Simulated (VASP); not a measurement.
Set up this calculation in VASP 6.6.1, as the native input.

```
Task                   : single point
Functional             : PBE
Potentials or basis    : VASP PAW PBE potentials, release 64 (Al, N)
Cutoff                 : 600 eV
k mesh                 : 6 × 6 × 2
Occupations            : gaussian, width 0.1 eV
Spin                   : no spin polarisation
Dipole correction      : no
Further INCAR settings : ALGO = Normal; EDIFF = 1e-06; NBANDS = 22
```

The structure of Al4N3 lies in POSCAR:

```
Al4N3
1.0
    3.1119767986      0.0000000000      0.0000000000
   -1.5559883993      2.6950509636      0.0000000000
    0.0000000000      0.0000000000      9.8286433193
Al N
4 3
Direct
    0.0000000000      0.0000000000      0.4956596054
    0.3333333333      0.6666666667      0.7586061826
    0.0000000000      0.0000000000      0.9812456330
    0.3333333333      0.6666666667      0.2389489719
    0.3333333333      0.6666666667      0.4330804748
    0.0000000000      0.0000000000      0.6901102831
    0.0000000000      0.0000000000      0.1773488492
```

These files were run (other wordings do the same):

INCAR

```
PREC = Accurate
ENCUT = 600
EDIFF = 1E-6
ISMEAR = 0
SIGMA = 0.1
LREAL = False
LASPH = True
NELM = 120
ALGO = Normal
ISIF = 2
LWAVE = False
LCHARG = False
GGA = PE
NBANDS = 22
GGA_COMPAT = False
```

KPOINTS

```
regular mesh
0
Gamma
  6 6 2
```

Potentials or basis: VASP PAW PBE potentials, release 64 (Al, N).

Launch:

```console
$ cat potpaw_PBE.64/Al/POTCAR potpaw_PBE.64/N/POTCAR > POTCAR
$ mpirun -np 1 vasp_std > vasp.out
```

It gave:

| Quantity | Value |
| --- | --- |
| Pressure | -0.4 GPa |
| Largest force | 0.033 eV/Å |
| Band gap on the k mesh | zero (an odd number of electrons rules out a gap without spin polarisation) |

Caveat: the k points lie up to 0.39 Å⁻¹ apart, too coarse for converged energies and pressures of a metal; an odd number of electrons without spin polarisation forces a metal; a magnetic or distorted state may lie lower.

Run time: 83 s on 1 thread of Intel Xeon 8481C (shared host), peak memory 0.23 GiB.
